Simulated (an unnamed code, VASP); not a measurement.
Two plane-wave programs on Cs

```
Cs
1.0
     5.47611    0.00000    0.00000
    -2.73805    4.74245    0.00000
     0.00000    0.00000   18.01505
Cs
4
Direct
  0.00000 0.00000 0.00000
  0.33333 0.66667 0.25000
  0.00000 0.00000 0.50000
  0.66667 0.33333 0.75000
```

Alike in both runs: task relaxation of cell and atoms; functional PBE; k mesh 9 × 9 × 3; occupations gaussian, width 0.1 eV; no spin polarisation.

|  | VASP | unnamed code |
| --- | --- | --- |
| version | VASP 6.6.1 | unnamed code |
| potentials or method | VASP PAW PBE potentials, release 64 (Cs_sv) | scalar-relativistic, plane waves, PAW |
| plane-wave cutoff (eV) | 500 | 420 |
| valence electrons in the cell | 36 | 36 |

|  | VASP | unnamed code | unnamed code less VASP |
| --- | --- | --- | --- |
| gap on the k mesh at the Fermi level, each at its own relaxed structure (eV) | none | none | - |
| relaxed volume (Å³/atom) | 116.96 | 116.96 | 0.000 |
| relaxed length of the cell vector where the two differ most in proportion (Å) | 5.476 | 5.476 | 0.0000 |

A gap of «none» marks a metal or a gap that the smearing closes.

Spin-orbit coupling is off throughout. Noted on VASP's run: the relaxation stopped at its first step, so nothing moved.

Cost of the runs:

- unnamed code: 16 s of wall time on 1 thread of an AMD EPYC 9R45 (Zen 5), started by `dft run input.yaml --threads 1 --pin off --max-ram 2560MiB --backend cpu --events-out ev --progress --plain --runs-dir out`.

Each time is that of a single run on a host shared with other jobs, which can slow it. The unnamed code's time covers its whole relaxation, of 2 steps. The unnamed code was a development build.
